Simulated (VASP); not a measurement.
Input of a VASP 6.6.1 run:

Contents of INCAR:

```
  ALGO = Normal
  EDIFF = 1E-7
  EDIFFG = -0.03
  ENCUT = 520
  GGA = PS
  IBRION = 2
  ISIF = 2
  ISMEAR = 0
  KPAR = 4
  LASPH = T
  LCHARG = F
  LREAL = Auto
  LWAVE = F
  NELM = 100
  NSW = 80
  PREC = Accurate
  SIGMA = 0.1
```

Contents of KPOINTS:

```
k-points
0
Gamma
  3 4 1
```

POSCAR

```
Mo
1.0
    6.3000000000      0.0000000000      0.0000000000
    3.1500000000      4.4547730000      0.0000000000
    0.0000000000      0.0000000000     17.6821590000
Mo
17
Selective dynamics
Direct
   -0.2500000000      0.5000000000      0.0565542000  F F F
    0.2500000000      0.5000000000      0.0565542000  F F F
   -0.2500000000      1.0000000000      0.0565542000  F F F
    0.2500000000      1.0000000000      0.0565542000  F F F
    0.0000000000      0.0000000000      0.1825222000  T T T
    0.5000000000      0.0000000000      0.1825222000  T T T
    0.0000000000      0.5000000000      0.1825222000  T T T
    0.5000000000      0.5000000000      0.1825222000  T T T
   -0.2500000000      0.5000000000      0.3084902000  T T T
    0.2500000000      0.5000000000      0.3084902000  T T T
   -0.2500000000      1.0000000000      0.3084902000  T T T
    0.2500000000      1.0000000000      0.3084902000  T T T
    0.0000000000      0.0000000000      0.4344582000  T T T
    0.5000000000      0.0000000000      0.4344582000  T T T
    0.0000000000      0.5000000000      0.4344582000  T T T
    0.5000000000      0.5000000000      0.4344582000  T T T
    0.0003591000      0.2568400000      0.5967687000  T T T
```

Potentials or basis: VASP PAW PBE potentials, release 64 (Mo_sv).

Run with:

```sh
$ cat potpaw_PBE.64/Mo_sv/POTCAR > POTCAR
$ mpirun -np 4 vasp_std > vasp.out
```

(1) Predict the band gap on the k mesh.

(2) Predict the energy gained by relaxing.

## Answers

(1) zero (bands 119 and 120 overlap by 1.54 eV).

(2) 277.6 meV/atom.

Caveat: there is no dipole correction, which matters where the two faces differ.

Time and hardware: the PBEsol relaxation behind this (17 atoms in its input) took 1.9 h of wall time on 4 MPI ranks of Intel Xeon Platinum 8488C (Sapphire Rapids). The host was shared, so the time is rough.
